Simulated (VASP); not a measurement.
# Si3GeO8 (P1) in VASP: single point with PBEsol

Aim: the single point of Si3GeO8 with PBEsol.

Everything below comes from runs of VASP 6.6.1. Logs are shortened: lines on timing, memory, paths and dates and some standing lists are left out, and cuts for length are marked.

**1. The cell of the first run**

The typed cell holds 12 atoms: a = 4.253 Å, b = 4.253 Å, c = 5.460 Å, α = 90.00°, β = 90.00°, γ = 90.00°.

**2. Single point, PBEsol**

Contents of INCAR:

```
ALGO = Normal ; EDIFF = 1E-6
ENCUT = 600 ; GGA = PS
GGA_COMPAT = False ; ISIF = 2
ISMEAR = -1 ; LASPH = True
LCHARG = False ; LREAL = False
LWAVE = False ; NBANDS = 49
NELECT = 68.0 ; NELM = 120
PREC = Accurate ; SIGMA = 0.05
```

Contents of KPOINTS:

```
Automatic mesh
0
Gamma
  2 2 2
  0.5 0.5 0.5
```

Contents of POSCAR:

```
Si3GeO8
1.0
    4.2527440000      0.0000000000      0.0000000000
    0.0000000000      4.2527440000      0.0000000000
    0.0000000000      0.0000000000      5.4599470000
Si Ge O
3 1 8
Direct
    0.0131530000      0.0148680000      0.0022480000
    0.4818460000      0.4886510000      0.2447380000
    0.4875210000      0.5091390000      0.7560830000
    0.9879720000      0.0028540000      0.5175390000
    0.2763430000      0.3090890000      0.0123370000
    0.3291670000      0.2878530000      0.4869370000
    0.6506360000      0.6587570000      0.0017000000
    0.6913460000      0.6898470000      0.5065640000
    0.1874020000      0.7869320000      0.2668480000
    0.1920620000      0.7953460000      0.7706140000
    0.8124460000      0.1998960000      0.2492070000
    0.8324520000      0.2088520000      0.7426430000
```

Potentials or basis: VASP PAW PBE potentials, release 64 (Si, Ge_d, O).

Command:

```console
cat potpaw_PBE.64/Si/POTCAR potpaw_PBE.64/Ge_d/POTCAR potpaw_PBE.64/O/POTCAR > POTCAR
mpirun -np 1 vasp_std > vasp.out
```

OUTCAR:

```text
EDIFF = 1E-6
   ENCUT = 600
   GGA = PS
   ISIF = 2
   ISMEAR = -1
   LASPH = True
   LREAL = False
   NELECT = 68.0
   NELM = 120
   PREC = Accurate

 ion  position               nearest neighbor table
   1  0.013  0.015  0.002-   5 1.68  10 1.75  11 1.78  12 1.81   9 1.89   7 2.16   4 2.65   4 2.82
                             2 3.13
   2  0.482  0.489  0.245-   7 1.67   6 1.70   5 1.72   9 1.79  11 1.87   8 1.89   3 2.67   3 2.79
                             1 3.13
   3  0.488  0.509  0.756-   7 1.64  10 1.75   8 1.79   5 1.87   6 1.87  12 1.95   2 2.67   2 2.79

   4  0.988  0.003  0.518-  12 1.65   8 1.83  11 1.85   9 1.85  10 1.86   6 1.90   1 2.65   1 2.82

   5  0.276  0.309  0.012-   1 1.68   2 1.72   3 1.87
   6  0.329  0.288  0.487-   2 1.70   3 1.87   4 1.90
   7  0.651  0.659  0.002-   3 1.64   2 1.67   1 2.16
   8  0.691  0.690  0.507-   3 1.79   4 1.83   2 1.89
   9  0.187  0.787  0.267-   2 1.79   4 1.85   1 1.89
  10  0.192  0.795  0.771-   1 1.75   3 1.75   4 1.86
  11  0.812  0.200  0.249-   1 1.78   4 1.85   2 1.87
  12  0.832  0.209  0.743-   4 1.65   1 1.81   3 1.95

  LATTYP: Found a simple tetragonal cell.
 ALAT       =     4.2527440000
 C/A-ratio  =     1.2838644884

  Lattice vectors:

 A1 = (   4.2527440000,   0.0000000000,   0.0000000000)
 A2 = (   0.0000000000,   4.2527440000,   0.0000000000)
 A3 = (   0.0000000000,   0.0000000000,   5.4599470000)

Analysis of symmetry for initial positions (statically):
=====================================================================
 Subroutine PRICEL returns:
 Original cell was already a primitive cell.

 Routine SETGRP: Setting up the symmetry group for a
 simple tetragonal supercell.

 Subroutine GETGRP returns: Found  1 space group operations
 (whereof  1 operations were pure point group operations)
 out of a pool of 16 trial point group operations.

The static configuration has the point symmetry C_1 .

Analysis of symmetry for dynamics (positions and initial velocities):
=====================================================================
 Subroutine PRICEL returns:
 Original cell was already a primitive cell.

 Routine SETGRP: Setting up the symmetry group for a
 simple tetragonal supercell.

 Subroutine GETGRP returns: Found  1 space group operations
 (whereof  1 operations were pure point group operations)
 out of a pool of 16 trial point group operations.

The dynamic configuration has the point symmetry C_1 .

 Subroutine INISYM returns: Found  1 space group operations
 (whereof  1 operations are pure point group operations),
 and found     1 'primitive' translations

----------------------------------------------------------------------------------------

                                     Primitive cell

  volume of cell :      98.7477

  direct lattice vectors                    reciprocal lattice vectors
     4.252744000  0.000000000  0.000000000     0.235142299  0.000000000  0.000000000
     0.000000000  4.252744000  0.000000000     0.000000000  0.235142299  0.000000000
     0.000000000  0.000000000  5.459947000     0.000000000  0.000000000  0.183151961

  length of vectors
     4.252744000  4.252744000  5.459947000     0.235142299  0.235142299  0.183151961

  position of ions in fractional coordinates (direct lattice)
     0.013153000  0.014868000  0.002248000
     0.481846000  0.488651000  0.244738000
     0.487521000  0.509139000  0.756083000
     0.987972000  0.002854000  0.517539000
     0.276343000  0.309089000  0.012337000
     0.329167000  0.287853000  0.486937000
     0.650636000  0.658757000  0.001700000
     0.691346000  0.689847000  0.506564000
     0.187402000  0.786932000  0.266848000
     0.192062000  0.795346000  0.770614000
     0.812446000  0.199896000  0.249207000
     0.832452000  0.208852000  0.742643000

  ion indices of the primitive-cell ions
   primitive index   ion index
                 1           1
                 2           2
                 3           3
                 4           4
                 5           5
                 6           6
                 7           7
                 8           8
                 9           9
                10          10
                11          11
                12          12

----------------------------------------------------------------------------------------

 KPOINTS: Automatic mesh

Automatic generation of k-mesh.
 Grid dimensions read from file:
 generate k-points for:    2    2    2

 Generating k-lattice:

  Cartesian coordinates                     Fractional coordinates (reciprocal lattice)
     0.117571149  0.000000000  0.000000000     0.500000000  0.000000000  0.000000000
     0.000000000  0.117571149  0.000000000     0.000000000  0.500000000  0.000000000
     0.000000000  0.000000000  0.091575980     0.000000000  0.000000000  0.500000000

  Length of vectors
     0.117571149  0.117571149  0.091575980

  Shift w.r.t. Gamma in fractional coordinates (k-lattice)
     0.500000000  0.500000000  0.500000000

 Subroutine IBZKPT returns following result:
 ===========================================

 Found      4 irreducible k-points:

 Following reciprocal coordinates:
            Coordinates               Weight
  0.250000  0.250000  0.250000      2.000000
 -0.250000  0.250000  0.250000      2.000000
 -0.250000 -0.250000  0.250000      2.000000
  0.250000 -0.250000  0.250000      2.000000
   k-points           NKPTS =      4   k-points in BZ     NKDIM =      4   number of bands    NBANDS=     49
   number of dos      NEDOS =    301   number of ions     NIONS =     12
   total plane-waves  NPLWV =  62208
   dimension x,y,z NGX =    36 NGY =   36 NGZ =   48
   dimension x,y,z NGXF=    72 NGYF=   72 NGZF=   96
   ions per type =               3   1   8
   NGX,Y,Z   is equivalent  to a cutoff of  14.07, 14.07, 14.62 a.u.
   NGXF,Y,Z  is equivalent  to a cutoff of  28.15, 28.15, 29.23 a.u.
 SYSTEM =  unknown system
   PREC   = accura    normal or accurate (medium, high low for compatibility)
   ISTART =      0    job   : 0-new  1-cont  2-samecut
   ICHARG =      2    charge: 1-file 2-atom 10-const
   ISPIN  =      1    spin polarized calculation?
   LNONCOLLINEAR =      F non collinear calculations
   LSORBIT =      F    spin-orbit coupling
   LASPH  =      T    aspherical Exc in radial PAW
   ENCUT  =  600.0 eV  44.10 Ry    6.64 a.u.   8.49  8.49 10.90*2*pi/ulx,y,z
   NELM   =    120;   NELMIN=  2; NELMDL= -5     # of ELM steps
   EDIFF  = 0.1E-05   stopping-criterion for ELM
   LREAL  =      F    real-space projection
   EDIFFG = 0.1E-04   stopping-criterion for IOM
   NSW    =      0    number of steps for IOM
   IBRION =     -1    ionic relax: 0-MD 1-quasi-New 2-CG
   NFREE  =      0    steps in history (QN), initial steepest desc. (CG)
   ISIF   =      2    stress and relaxation
   ISYM   =      2    0-nonsym 1-usesym 2-fastsym
   POTIM  = 0.5000    time-step for ionic-motion
   TEBEG  =    0.0;   TEEND  =   0.0 temperature during run
   PSTRESS=    0.0 pullay stress
   NELECT =      68.0000    total number of electrons
   NUPDOWN=      -1.0000    fix difference up-down
   EMIN   =  10.00;   EMAX   =-10.00  energy-range for DOS
   EFERMI =   0.00;   METHOD = LEGACY
   ISMEAR =    -1;   SIGMA  =   0.05  broadening in eV -4-tet -1-fermi 0-gaus
   EFERMI_NEDOS =   21; number of points for ismear=-14 and -15
   IALGO  =     38    algorithm
   IMIX   =      4    mixing-type and parameters
     AMIX     =   0.40;   BMIX     =  1.00
     AMIX_MAG =   1.60;   BMIX_MAG =  1.00
  volume/ion in A,a.u.               =       8.23        55.53
  Fermi-wavevector in a.u.,A,eV,Ry     =   1.445669  2.731918 28.435612  2.089959
  Thomas-Fermi vector in A             =   2.563825
   LORBIT       =      0    0 simple, 1 ext, 2 COOP (PROOUT), +10 PAW based schemes
   GGA     = PS    functional components
   LHFCALC =     F    Hartree Fock is set to
   AEXX    =    0.0000 exact exchange contribution
   IVDW    =     0    specifies the selected vdW correction
   LEPSILON=     F    determine dielectric tensor
   LRPA    =     F    only Hartree local field effects (RPA)
 non-spin polarized calculation
  energy-cutoff  :      600.00
  volume of cell :       98.75
 maximum number of plane-waves:      3295
 NGX is ok and might be reduce to    36

 number of electron      67.9999991 magnetization

 Free energy of the ion-electron system (eV)
  ---------------------------------------------------
  ext. energy  EPLUGINS =         0.00000000
  ---------------------------------------------------
  free energy    TOTEN  =      -125.28590653 eV

  energy without entropy =     -125.22305466  energy(sigma->0) =     -125.25448060

 E-fermi :   4.4701     XC(G=0): -11.8341

 val. band max:        4.3689389190   @ k =  -0.2500   0.2500   0.2500
 cond. band min:       4.5808912031   @ k =  -0.2500   0.2500   0.2500
 fundamental gap:      0.2119522841
 Fermi energy:         4.4700570941

 k-point     1 :       0.2500    0.2500    0.2500
  band No.  band energies     occupation
      1     -16.6245      2.00000
      2     -16.2982      2.00000
      3     -15.8566      2.00000
      4     -15.8362      2.00000
      5     -15.7873      2.00000
      6     -14.7468      2.00000
[... 38 lines left out ...]
     45      18.2676      0.00000
     46      18.9582      0.00000

 k-point     2 :      -0.2500    0.2500    0.2500
  band No.  band energies     occupation
      1     -16.6246      2.00000
      2     -16.3091      2.00000
      3     -15.8653      2.00000
      4     -15.8355      2.00000
      5     -15.7871      2.00000
      6     -14.7853      2.00000
[... 38 lines left out ...]
     45      18.3110      0.00000
     46      18.8948      0.00000

 k-point     3 :      -0.2500   -0.2500    0.2500
  band No.  band energies     occupation
      1     -16.6273      2.00000
      2     -16.2979      2.00000
      3     -15.8559      2.00000
      4     -15.8367      2.00000
      5     -15.7874      2.00000
      6     -14.7253      2.00000
[... 38 lines left out ...]
     45      18.2693      0.00000
     46      18.7943      0.00000

 k-point     4 :       0.2500   -0.2500    0.2500
  band No.  band energies     occupation
      1     -16.6290      2.00000
      2     -16.3080      2.00000
      3     -15.8640      2.00000
      4     -15.8355      2.00000
      5     -15.7870      2.00000
      6     -14.7400      2.00000
[... 38 lines left out ...]
     45      18.1652      0.00000
     46      18.6412      0.00000
 [bands above 46 left out]

------------------------ aborting loop because EDIFF is reached ----------------------------------------

  FORCE on cell =-STRESS in cart. coord.  units (eV):
  Direction    XX          YY          ZZ          XY          YZ          ZX
  --------------------------------------------------------------------------------------
  -------------------------------------------------------------------------------------
  Total      -70.9948822    -68.9455374    -53.7939295      3.0609177      3.4467168     -2.4125123
  in kB    -1151.8892285  -1118.6386890   -872.8044331     49.6632720     55.9228478    -39.1429196
  external PRESSURE =   -1047.7774502 kB  Pullay stress =       0.0000000 kB

 VOLUME and BASIS-vectors are now :
 -----------------------------------------------------------------------------
  energy-cutoff  :      600.00
  volume of cell :       98.75
      direct lattice vectors                 reciprocal lattice vectors
     4.252744000  0.000000000  0.000000000     0.235142299  0.000000000  0.000000000
     0.000000000  4.252744000  0.000000000     0.000000000  0.235142299  0.000000000
     0.000000000  0.000000000  5.459947000     0.000000000  0.000000000  0.183151961

 POSITION                                       TOTAL-FORCE (eV/Angst)
 -----------------------------------------------------------------------------------
      0.05594      0.06323      0.01227        -1.778213     -1.909752      1.016190
      2.04917      2.07811      1.33626         1.037994      0.315125      2.087904
      2.07330      2.16524      4.12817        -0.421487     -2.266778     -2.596597
      4.20159      0.01214      2.82574         2.183722     -2.098202     -4.105633
      1.17522      1.31448      0.06736         0.628536     -0.301734     -1.388219
      1.39986      1.22417      2.65865         0.110251      0.359630      1.890314
      2.76699      2.80152      0.00928         3.695710      3.661164      0.850080
      2.94012      2.93374      2.76581        -1.271116     -0.947538     -0.622131
      0.79697      3.34662      1.45698         0.224403      0.033222     -1.349835
      0.81679      3.38240      4.20751         0.414722     -0.495603      0.637467
      3.45512      0.85011      1.36066        -1.172308      0.533533     -1.389908
      3.54021      0.88819      4.05479        -3.652214      3.116934      4.970367
 -----------------------------------------------------------------------------------
    total drift:                                0.000901      0.000003      0.001280

  FREE ENERGIE OF THE ION-ELECTRON SYSTEM (eV)
  ---------------------------------------------------
  free  energy   TOTEN  =      -125.2859065273 eV

  energy  without entropy=     -125.2230546634  energy(sigma->0) =     -125.25448060
```

It took 45 s on 1 thread of Intel Xeon 8481C, shared host; peak memory 0.24 GiB.

Results:

```yaml
Free_energy: -125.2859 eV
Largest_force: 6.911 eV/Å
```

Forces on the atoms (eV/Å):
```
Si  -1.778 -1.910  1.016
Si   1.038  0.315  2.088
Si  -0.421 -2.267 -2.597
Ge   2.184 -2.098 -4.106
O    0.629 -0.302 -1.388
O    0.110  0.360  1.890
O    3.696  3.661  0.850
O   -1.271 -0.948 -0.622
O    0.224  0.033 -1.350
O    0.415 -0.496  0.637
O   -1.172  0.534 -1.390
O   -3.652  3.117  4.970
```

Levels at points of the mesh, in eV from the Fermi level:
```
           k point  band 32  band 33  band 34  band 35  band 36  band 37
(0.25, 0.25, 0.25)    -0.34    -0.26    -0.11     0.12     0.29     0.72
```

Caveat: the k points lie up to 0.74 Å⁻¹ apart; the cell carries a net charge on a neutralising background, which shifts energy and pressure; the cell is charged against a uniform background, so pressure and absolute levels hang on convention; the PAW data sets were made with another functional, which shifts forces and pressure a little.
